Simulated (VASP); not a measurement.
# AsSe2 in VASP: further runs

AsSe2 is run at these levels: PBE; tasks: single point.

All numbers are computed with VASP 6.6.1; they aren't measurements. Logs are shortened: lines on timing, memory, paths and dates and some standing lists are left out, and cuts for length are marked.

### 1 The cell of the first run

Symmetry: C222, No. 21, orthorhombic system. Conventional cell: a = 5.392 Å, b = 5.401 Å, c = 5.429 Å, α = 90.00°, β = 90.00°, γ = 90.00°. Within 3.3 Å of As (site symmetry 222) lie 4 Se at 2.51 Å. Se (site symmetry 2) has 2 As at 2.51 Å within 3.3 Å.

The cell was built from a structure type or drawn by symmetry, and may not be a known phase.

### 2 Single point, PBE

INCAR reads:

```
SYSTEM = AsSe2
  ALGO = Normal
  EDIFF = 1E-6
  ENCUT = 520
  GGA = PE
  ISIF = 2
  ISMEAR = 0
  LASPH = .TRUE.
  LCHARG = .FALSE.
  LREAL = .FALSE.
  LWAVE = .FALSE.
  NBANDS = 16
  NELM = 80
  PREC = Accurate
  SIGMA = 0.1
```

KPOINTS reads:

```
k-points
0
G
  6 6 4
  0 0 0
```

POSCAR reads:

```
AsSe2
1.0
    2.6958374349     -2.7006505459      0.0000000000
    2.6958374349      2.7006505459      0.0000000000
    0.0000000000      0.0000000000      5.4294426386
As Se
1 2
Direct
    0.0000000000      0.0000000000      0.0000000000
    0.0000000000      0.5000000000      0.3017041769
    0.5000000000      0.0000000000      0.6982958231
```

Potentials or basis: VASP PAW PBE potentials, release 64 (As, Se).

On the command line:

```
$ cat potpaw_PBE.64/As/POTCAR potpaw_PBE.64/Se/POTCAR > POTCAR
$ mpirun -np 1 vasp_std > vasp.out
```

OUTCAR:

```text
SYSTEM = AsSe2
   EDIFF = 1E-6
   ENCUT = 520
   GGA = PE
   ISIF = 2
   ISMEAR = 0
   LASPH = .TRUE.
   LREAL = .FALSE.
   NELM = 80
   PREC = Accurate

 ion  position               nearest neighbor table
   1  0.000  0.000  0.000-   2 2.51   3 2.51   2 2.51   3 2.51
   2  0.000  0.500  0.302-   1 2.51   1 2.51
   3  0.500  0.000  0.698-   1 2.51   1 2.51

  LATTYP: Found a base centered orthorhombic cell.
 ALAT       =     5.3916748698
 B/A-ratio  =     1.0017853862
 C/A-ratio  =     1.0070048305

  Lattice vectors:

 A1 = (   2.6958374349,  -2.7006505459,   0.0000000000)
 A2 = (   2.6958374349,   2.7006505459,   0.0000000000)
 A3 = (   0.0000000000,   0.0000000000,   5.4294426386)

Analysis of symmetry for initial positions (statically):
=====================================================================
 Subroutine PRICEL returns:
 Original cell was already a primitive cell.

 Routine SETGRP: Setting up the symmetry group for a
 base centered orthorhombic supercell.

 Subroutine GETGRP returns: Found  4 space group operations
 (whereof  4 operations were pure point group operations)
 out of a pool of  8 trial point group operations.

The static configuration has the point symmetry D_2 .

Analysis of symmetry for dynamics (positions and initial velocities):
=====================================================================
 Subroutine PRICEL returns:
 Original cell was already a primitive cell.

 Routine SETGRP: Setting up the symmetry group for a
 base centered orthorhombic supercell.

 Subroutine GETGRP returns: Found  4 space group operations
 (whereof  4 operations were pure point group operations)
 out of a pool of  8 trial point group operations.

The dynamic configuration has the point symmetry D_2 .

 Subroutine INISYM returns: Found  4 space group operations
 (whereof  4 operations are pure point group operations),
 and found     1 'primitive' translations

----------------------------------------------------------------------------------------

                                     Primitive cell

  volume of cell :      79.0583

  direct lattice vectors                    reciprocal lattice vectors
[... 85 lines left out ...]
   LSORBIT =      F    spin-orbit coupling
   LASPH  =      T    aspherical Exc in radial PAW
   ENCUT  =  520.0 eV  38.22 Ry    6.18 a.u.   7.10  7.10 10.10*2*pi/ulx,y,z
   NELM   =     80;   NELMIN=  2; NELMDL= -5     # of ELM steps
   EDIFF  = 0.1E-05   stopping-criterion for ELM
   LREAL  =      F    real-space projection
   EDIFFG = 0.1E-04   stopping-criterion for IOM
   NSW    =      0    number of steps for IOM
   IBRION =     -1    ionic relax: 0-MD 1-quasi-New 2-CG
   NFREE  =      0    steps in history (QN), initial steepest desc. (CG)
   ISIF   =      2    stress and relaxation
   ISYM   =      2    0-nonsym 1-usesym 2-fastsym
   POTIM  = 0.5000    time-step for ionic-motion
   TEBEG  =    0.0;   TEEND  =   0.0 temperature during run
   PSTRESS=    0.0 pullay stress
   NELECT =      17.0000    total number of electrons
   NUPDOWN=      -1.0000    fix difference up-down
   EMIN   =  10.00;   EMAX   =-10.00  energy-range for DOS
   EFERMI =   0.00;   METHOD = LEGACY
   ISMEAR =     0;   SIGMA  =   0.10  broadening in eV -4-tet -1-fermi 0-gaus
   EFERMI_NEDOS =   21; number of points for ismear=-14 and -15
   IALGO  =     38    algorithm
   IMIX   =      4    mixing-type and parameters
     AMIX     =   0.40;   BMIX     =  1.00
     AMIX_MAG =   1.60;   BMIX_MAG =  1.00
  volume/ion in A,a.u.               =      26.35       177.84
  Fermi-wavevector in a.u.,A,eV,Ry     =   0.980788  1.853421 13.088071  0.961946
  Thomas-Fermi vector in A             =   2.111745
   LORBIT       =      0    0 simple, 1 ext, 2 COOP (PROOUT), +10 PAW based schemes
   GGA     = PE    functional components
   LHFCALC =     F    Hartree Fock is set to
   AEXX    =    0.0000 exact exchange contribution
   IVDW    =     0    specifies the selected vdW correction
   LEPSILON=     F    determine dielectric tensor
   LRPA    =     F    only Hartree local field effects (RPA)
 non-spin polarized calculation
 Gauss-broadening in eV      SIGMA  =   0.10
  energy-cutoff  :      520.00
  volume of cell :       79.06
 maximum number of plane-waves:      2144
   NGX = 15   NGY = 15   NGZ = 21

 number of electron      17.0000004 magnetization

 Free energy of the ion-electron system (eV)
  ---------------------------------------------------
  ext. energy  EPLUGINS =         0.00000000
  ---------------------------------------------------
  free energy    TOTEN  =       -11.32077951 eV

  energy without entropy =      -11.31727460  energy(sigma->0) =      -11.31902706

 E-fermi :   3.1503     XC(G=0):  -9.0473

 val. band max:        3.0724881824   @ k =   0.3333   0.3333   0.2500
 cond. band min:       3.2079179999   @ k =   0.0000   0.0000   0.5000
 fundamental gap:      0.1354298175
 Fermi energy:         3.1502561438

 k-point     1 :       0.0000    0.0000    0.0000
  band No.  band energies     occupation
      1     -11.9454      2.00000
      2      -9.5623      2.00000
      3      -6.2642      2.00000
      4      -0.6168      2.00000
      5      -0.6126      2.00000
      6       0.9579      2.00000
[... 433 lines left out ...]
      3      -7.7827      2.00000
      4      -2.3754      2.00000
      5      -1.2839      2.00000
      6      -0.6443      2.00000
[... 8 lines left out ...]
     15      11.4383      0.00000
     16      13.2935      0.00000

 [... further k-points ...]

------------------------ aborting loop because EDIFF is reached ----------------------------------------

  FORCE on cell =-STRESS in cart. coord.  units (eV):
  Direction    XX          YY          ZZ          XY          YZ          ZX
  --------------------------------------------------------------------------------------
  -------------------------------------------------------------------------------------
  Total        0.0143890     -0.0024103     -0.0082620      0.0000000      0.0000000      0.0000000
  in kB        0.2916048     -0.0488473     -0.1674361      0.0000000      0.0000000      0.0000000
  external PRESSURE =       0.0251071 kB  Pullay stress =       0.0000000 kB

 VOLUME and BASIS-vectors are now :
 -----------------------------------------------------------------------------
  energy-cutoff  :      520.00
  volume of cell :       79.06
      direct lattice vectors                 reciprocal lattice vectors
     2.695837435 -2.700650546  0.000000000     0.185471124 -0.185140577  0.000000000
     2.695837435  2.700650546  0.000000000     0.185471124  0.185140577  0.000000000
     0.000000000  0.000000000  5.429442639     0.000000000  0.000000000  0.184180968

 POSITION                                       TOTAL-FORCE (eV/Angst)
 -----------------------------------------------------------------------------------
      0.00000      0.00000      0.00000        -0.000000      0.000000      0.000000
      1.34792      1.35033      1.63809         0.000000     -0.000000     -0.001388
      1.34792     -1.35033      3.79136        -0.000000     -0.000000      0.001388
 -----------------------------------------------------------------------------------
    total drift:                                0.000000      0.000000      0.000000

  FREE ENERGIE OF THE ION-ELECTRON SYSTEM (eV)
  ---------------------------------------------------
  free  energy   TOTEN  =       -11.3207795144 eV

  energy  without entropy=      -11.3172745984  energy(sigma->0) =      -11.31902706
```

Run time: 16 s. Hardware: 1 thread of Intel Xeon 6975P-C (Granite Rapids), shared host; peak memory 0.2 GiB.

What came out:

```
Free energy            : -11.3208 eV
Pressure               : 0.0 GPa
Band gap on the k mesh : zero (an odd number of electrons rules out a gap without spin polarisation)
```

### 3 Single point, PBE

This run uses another cell than the first one, of 26.53 Å³/atom.

INCAR reads:

```
  PREC = Accurate
  ENCUT = 520
  EDIFF = 1E-6
  ISMEAR = 0
  SIGMA = 0.1
  LREAL = False
  LASPH = True
  NELM = 60
  ALGO = Normal
  ISIF = 2
  LWAVE = False
  LCHARG = False
  GGA = PE
  NBANDS = 16
```

KPOINTS reads:

```
regular mesh
0
Gamma
  12 12 8
```

POSCAR reads:

```
AsSe2
1.0
    3.8369719310      0.0000000000      0.0000000000
    0.0000000000      3.8369719310      0.0000000000
    0.0000000000      0.0000000000      5.4059167763
As Se
1 2
Direct
    0.0000000000      0.0000000000      0.0000000000
    0.0000000000      0.5000000000      0.3003097305
    0.5000000000      0.0000000000      0.6996902695
```

Potentials or basis: VASP PAW PBE potentials, release 64 (As, Se).

On the command line:

```
$ cat potpaw_PBE.64/As/POTCAR potpaw_PBE.64/Se/POTCAR > POTCAR
$ mpirun -np 1 vasp_std > vasp.out
```

OUTCAR:

```text
PREC = Accurate
   ENCUT = 520
   EDIFF = 1E-6
   ISMEAR = 0
   LREAL = False
   LASPH = True
   NELM = 60
   ISIF = 2
   GGA = PE

 ion  position               nearest neighbor table
   1  0.000  0.000  0.000-   2 2.51   3 2.51   2 2.51   3 2.51
   2  0.000  0.500  0.300-   1 2.51   1 2.51
   3  0.500  0.000  0.700-   1 2.51   1 2.51

  LATTYP: Found a simple tetragonal cell.
 ALAT       =     3.8369719310
 C/A-ratio  =     1.4089018303

  Lattice vectors:
[... 648 lines left out ...]

  FORCE on cell =-STRESS in cart. coord.  units (eV):
  Direction    XX          YY          ZZ          XY          YZ          ZX
  --------------------------------------------------------------------------------------
  -------------------------------------------------------------------------------------
  Total        0.0530759      0.0530759      0.0684152      0.0000000      0.0000000      0.0000000
  in kB        1.0684685      1.0684685      1.3772621      0.0000000      0.0000000      0.0000000
  external PRESSURE =       1.1713997 kB  Pullay stress =       0.0000000 kB

 VOLUME and BASIS-vectors are now :
 -----------------------------------------------------------------------------
  energy-cutoff  :      520.00
  volume of cell :       79.59
      direct lattice vectors                 reciprocal lattice vectors
     3.836971931  0.000000000  0.000000000     0.260622183  0.000000000  0.000000000
     0.000000000  3.836971931  0.000000000     0.000000000  0.260622183  0.000000000
     0.000000000  0.000000000  5.405916776     0.000000000  0.000000000  0.184982500

 POSITION                                       TOTAL-FORCE (eV/Angst)
 -----------------------------------------------------------------------------------
      0.00000      0.00000      0.00000         0.000000      0.000000      0.000000
      0.00000      1.91849      1.62345        -0.000000      0.000000      0.018931
      1.91849      0.00000      3.78247         0.000000     -0.000000     -0.018931
 -----------------------------------------------------------------------------------
    total drift:                                0.000000     -0.000000      0.000000

  FREE ENERGIE OF THE ION-ELECTRON SYSTEM (eV)
  ---------------------------------------------------
  free  energy   TOTEN  =       -11.2835293860 eV

  energy  without entropy=      -11.2753555697  energy(sigma->0) =      -11.27944248
```

OSZICAR:

```text
N       E                     dE             d eps       ncg     rms          rms(c)
DAV:   1     0.662595624547E+02    0.66260E+02   -0.64905E+03  4480   0.861E+02
DAV:   2    -0.710781629520E+01   -0.73367E+02   -0.68497E+02  6040   0.144E+02
DAV:   3    -0.114774485750E+02   -0.43696E+01   -0.43461E+01  5640   0.380E+01
DAV:   4    -0.115086025699E+02   -0.31154E-01   -0.31150E-01  5920   0.377E+00
DAV:   5    -0.115088063727E+02   -0.20380E-03   -0.20380E-03  5880   0.306E-01    0.537E+00
DAV:   6    -0.112992401636E+02    0.20957E+00   -0.21856E-01  5720   0.318E+00    0.339E+00
DAV:   7    -0.112851253148E+02    0.14115E-01   -0.10157E-01  6032   0.159E+00    0.142E+00
DAV:   8    -0.112833176940E+02    0.18076E-02   -0.78499E-03  6224   0.554E-01    0.196E-01
DAV:   9    -0.112834439827E+02   -0.12629E-03   -0.11155E-03  5608   0.227E-01    0.561E-02
DAV:  10    -0.112835039264E+02   -0.59944E-04   -0.17514E-04  5744   0.796E-02    0.218E-02
DAV:  11    -0.112835245665E+02   -0.20640E-04   -0.21410E-05  5776   0.292E-02    0.893E-03
DAV:  12    -0.112835289786E+02   -0.44121E-05   -0.65315E-06  5744   0.159E-02    0.277E-03
DAV:  13    -0.112835293860E+02   -0.40741E-06   -0.79085E-07  4776   0.561E-03
   1 F= -.11283529E+02 E0= -.11279442E+02  d E =-.817382E-02
```

Wall time 58 s (1 thread of Intel Xeon 6975P-C (Granite Rapids), shared host); peak memory 0.3 GiB.

Results:

```
Free energy            : -11.2835 eV
Pressure               : 0.1 GPa
Largest force          : 0.019 eV/Å
Band gap on the k mesh : zero (an odd number of electrons rules out a gap without spin polarisation)
```

Forces on the atoms (eV/Å):
```
As   0.000  0.000  0.000
Se   0.000  0.000  0.019
Se   0.000  0.000 -0.019
```

Levels at points of the mesh, in eV from the Fermi level:
```csv
k point,band 5,band 6,band 7,band 8,band 9,band 10,band 11,band 12,band 13,band 14
"(0.00, 0.00, 0.00)",-3.81,-2.15,-1.42,-0.39,-0.39,0.93,2.32,2.32,4.48,5.71
"(0.50, 0.00, 0.00)",-4.17,-3.29,-3.23,-0.53,0.31,2.38,2.38,3.40,7.06,7.58
"(0.50, 0.50, 0.00)",-3.76,-3.76,-3.54,-1.79,-0.98,0.84,0.84,4.95,5.95,9.53
"(0.00, 0.00, 0.50)",-3.50,-3.49,-1.40,-1.40,0.00,0.32,3.44,3.44,5.55,6.22
"(0.50, 0.00, 0.50)",-3.44,-3.20,-1.44,-1.00,-0.49,1.83,2.45,2.93,6.69,7.56
"(0.50, 0.50, 0.50)",-4.28,-4.28,-2.97,-2.06,0.89,2.76,2.76,3.32,6.81,6.81
```
